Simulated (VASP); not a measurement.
Input of a VASP 6.6.1 run:

INCAR

```
ALGO = Normal
EDIFF = 1E-6
ENCUT = 400
GGA = PS
GGA_COMPAT = F
ISIF = 2
ISMEAR = -1
ISYM = -1
KPAR = 1
LASPH = T
LCHARG = F
LREAL = Auto
LWAVE = F
NBANDS = 479
NELM = 120
PREC = Accurate
SIGMA = 0.05
```

KPOINTS

```
explicit points
1
Reciprocal
  0.25000000   0.25000000   0.25000000 1
```

The input POSCAR:

```
Cd47S48
1.0
   12.3705040000      0.0000000000      0.0000000000
    0.0000000000     14.2842280000      0.0000000000
    0.0000000000      0.0000000000     13.4212560000
Cd S
47 48
Direct
    0.1674470000      0.0844030000      0.2510050000
    0.1678600000      0.0847310000      0.7497650000
    0.9998410000      0.3344240000      0.2512570000
    0.0006390000      0.3341400000      0.7497430000
    0.4993740000      0.0845160000      0.2509000000
    0.4997240000      0.0854290000      0.7487010000
    0.3337320000      0.3342550000      0.2589190000
    0.3419010000      0.3374800000      0.7446350000
    0.1674530000      0.5830620000      0.2508640000
    0.1689490000      0.5829110000      0.7488960000
    0.0000140000      0.8337310000      0.2507270000
    0.0004060000      0.8340290000      0.7504670000
    0.8318560000      0.0846860000      0.2510800000
    0.8322880000      0.0849260000      0.7505190000
    0.6634270000      0.3353850000      0.2573290000
    0.6602340000      0.3384230000      0.7460640000
    0.5004460000      0.5804890000      0.2580040000
    0.5019790000      0.5758900000      0.7456020000
    0.3339880000      0.8321460000      0.2505130000
    0.3345040000      0.8323660000      0.7502620000
    0.8330410000      0.5832720000      0.2506260000
    0.8332040000      0.5831870000      0.7490670000
    0.6663120000      0.8321680000      0.2510190000
    0.6666080000      0.8329210000      0.7499750000
    0.9996010000      0.1680120000      0.4994070000
    0.0001650000      0.1673620000      0.0006790000
    0.3329470000      0.1754020000      0.4969220000
    0.3336500000      0.1683610000      0.0000160000
    0.1734080000      0.4146050000      0.4984980000
    0.1682370000      0.4164960000      0.0000110000
    0.0004260000      0.6665030000      0.5007200000
    0.0003150000      0.6664410000      0.0000540000
    0.6636070000      0.1734780000      0.4988420000
    0.6657510000      0.1686490000      0.0003110000
    0.4995680000      0.4166980000      0.9991580000
    0.3397220000      0.6618950000      0.4987100000
    0.3349660000      0.6655490000      0.0004520000
    0.1679180000      0.9168320000      0.5004300000
    0.1669490000      0.9170660000      0.0007670000
    0.8276600000      0.4155110000      0.4984200000
    0.8323160000      0.4165970000      0.0006730000
    0.6605190000      0.6623680000      0.4980340000
    0.6658160000      0.6658270000      0.0001480000
    0.4993280000      0.9172310000      0.4999730000
    0.4998790000      0.9172910000      0.0005210000
    0.8318990000      0.9174450000      0.5004010000
    0.8327470000      0.9172240000      0.0009140000
    0.9997620000      0.1669900000      0.1892640000
    0.9998440000      0.1668340000      0.6882830000
    0.3332020000      0.1684410000      0.1881930000
    0.3330250000      0.1681320000      0.6869030000
    0.1675360000      0.4163050000      0.1883260000
    0.1678700000      0.4162680000      0.6878580000
    0.0004330000      0.6668340000      0.1886110000
    0.0010900000      0.6671610000      0.6891580000
    0.6659150000      0.1688750000      0.1888960000
    0.6666300000      0.1685730000      0.6880510000
    0.4989650000      0.4164010000      0.1863690000
    0.5012880000      0.4171930000      0.6725820000
    0.3354380000      0.6653920000      0.1889090000
    0.3356200000      0.6662780000      0.6879900000
    0.1672670000      0.9168720000      0.1892780000
    0.1676420000      0.9170070000      0.6890940000
    0.8318790000      0.4161220000      0.1891360000
    0.8338400000      0.4165570000      0.6878360000
    0.6653230000      0.6657580000      0.1886420000
    0.6669330000      0.6670420000      0.6876420000
    0.5002390000      0.9172180000      0.1890220000
    0.5002830000      0.9176270000      0.6886930000
    0.8328170000      0.9173120000      0.1894710000
    0.8333250000      0.9176590000      0.6889380000
    0.1671020000      0.0837910000      0.4393130000
    0.1668050000      0.0837750000      0.9385010000
    0.0000690000      0.3351490000      0.4394380000
    0.0001510000      0.3339930000      0.9386570000
    0.4986080000      0.0840910000      0.4391690000
    0.4998430000      0.0837940000      0.9377610000
    0.3437800000      0.3401970000      0.4424730000
    0.3337210000      0.3337970000      0.9347880000
    0.1673530000      0.5835100000      0.4390570000
    0.1673160000      0.5835720000      0.9379550000
    0.9997990000      0.8343270000      0.4393590000
    0.9998470000      0.8339100000      0.9390880000
    0.8309400000      0.0851740000      0.4395480000
    0.8327670000      0.0841370000      0.9392250000
    0.6587130000      0.3386710000      0.4420110000
    0.6665690000      0.3342050000      0.9359250000
    0.5005520000      0.5728530000      0.4423310000
    0.5004020000      0.5829790000      0.9356020000
    0.3337610000      0.8312260000      0.4389950000
    0.3334030000      0.8330010000      0.9389630000
    0.8337480000      0.5841580000      0.4389900000
    0.8334770000      0.5834970000      0.9380750000
    0.6659650000      0.8323180000      0.4393660000
    0.6664700000      0.8333370000      0.9388250000
```

Potentials or basis: VASP PAW PBE potentials, release 64 (Cd, S).

The run is started by

```console
$ cat potpaw_PBE.64/Cd/POTCAR potpaw_PBE.64/S/POTCAR > POTCAR
$ mpirun -np 4 vasp_std > vasp.out
```

**Question.** What does it give for the largest force?

**Answer.** 0.073 eV/Å.

**Question.** What does it give for the pressure?

**Answer.** -0.5 GPa.

Stress tensor (GPa, compression positive):
```
-0.50  0.09  0.04
 0.09 -0.53  0.02
 0.04  0.02 -0.45
```

Caveat: the PAW data sets were made with another functional, which shifts forces and pressure a little.

The PBEsol single point behind this (95 atoms in its input) took 8 min of wall time on 4 MPI ranks of Intel Xeon Platinum 8488C (Sapphire Rapids). The host was shared with other jobs.
